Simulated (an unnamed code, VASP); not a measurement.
MnS in VASP and in the unnamed code

Contents of INCAR:

```
SYSTEM = MnS
ALGO = Normal ; EDIFF = 1E-6
ENCUT = 500 ; GGA = PE
GGA_COMPAT = .False. ; ISIF = 2
ISMEAR = -1 ; ISPIN = 2
LASPH = .True. ; LCHARG = .True.
LDAU = .True. ; LDAUJ = 0 0
LDAUL = 2 -1 ; LDAUPRINT = 1
LDAUTYPE = 2 ; LDAUU = 2 0
LELF = .True. ; LMAXMIX = 4
LORBIT = 11 ; LREAL = .False.
LVHAR = .True. ; LWAVE = .False.
MAGMOM = 5.2 0 ; NBANDS = 20
NELM = 200 ; PREC = Accurate
SIGMA = 0.1
```

File KPOINTS:

```
k-points
0
Gamma
  7 7 7
  0 0 0
```

Contents of POSCAR:

```
MnS
1.0
    0.0000000000      2.6045000000      2.6045000000
    2.6045000000      0.0000000000      2.6045000000
    2.6045000000      2.6045000000      0.0000000000
Mn S
1 1
Direct
    0.0000000000      0.0000000000      0.0000000000
    0.5000000000      0.5000000000      0.5000000000
```

Input for the unnamed code:

```yaml
crystal:
  lattice:
    - [0.0, 2.6045, 2.6045]
    - [2.6045, 0.0, 2.6045]
    - [2.6045, 2.6045, 0.0]
  atoms:
    - { symbol: Mn, position: [0.0, 0.0, 0.0], spin: 5.2 }
    - { symbol: S, position: [0.5, 0.5, 0.5], spin: 0.0 }
basis:
  ecutwfc: 420.0
kpoints:
  mp_grid:
    grid: [7, 7, 7]
hamiltonian:
  xc: pbe
  hubbard:
    - { species: Mn, l: d, u_eff: 2.0 }
magnetization:
  spin_polarized: true
scf:
  occupations:
    method: fermi_dirac
    width: 0.1
output:
  eigenvalues: true
```

Alike in both runs: task single point; functional PBE; k mesh 7 × 7 × 7; occupations fermi-dirac, width 0.1 eV; collinear spin; Hubbard terms Mn d U = 2.0 eV.

```csv
,VASP,unnamed code
version,VASP 6.6.1,unnamed code
potentials or method,"VASP PAW PBE potentials, release 64 (Mn_pv, S), cutoff 500 eV","plane waves, PAW"
valence electrons in the cell,19,21
```

The unnamed code gave:

```
gap on the k mesh at the Fermi level (eV)                     : none
net moment per atom (μB)                                      : 2.48
size of the moment on the site where the two differ most (μB) : 4.43
```

Q: Which values does VASP return?

A: gap on the k mesh at the Fermi level (eV): none; net moment per atom (μB): 2.48; size of the moment on the site where the two differ most (μB): 4.49.

Site moments also hang on the region over which each program counts them. The programs project onto different local orbitals, so the same U acts differently, and such runs can settle in different states. A gap of «none» marks a metal or a gap that the smearing closes. VASP's potentials hold 19 valence electrons a cell and the unnamed code's 21, so a difference there can come from the potentials and not from the codes. The unnamed code's warnings: filled band counts differ across k points, given moment on shells.
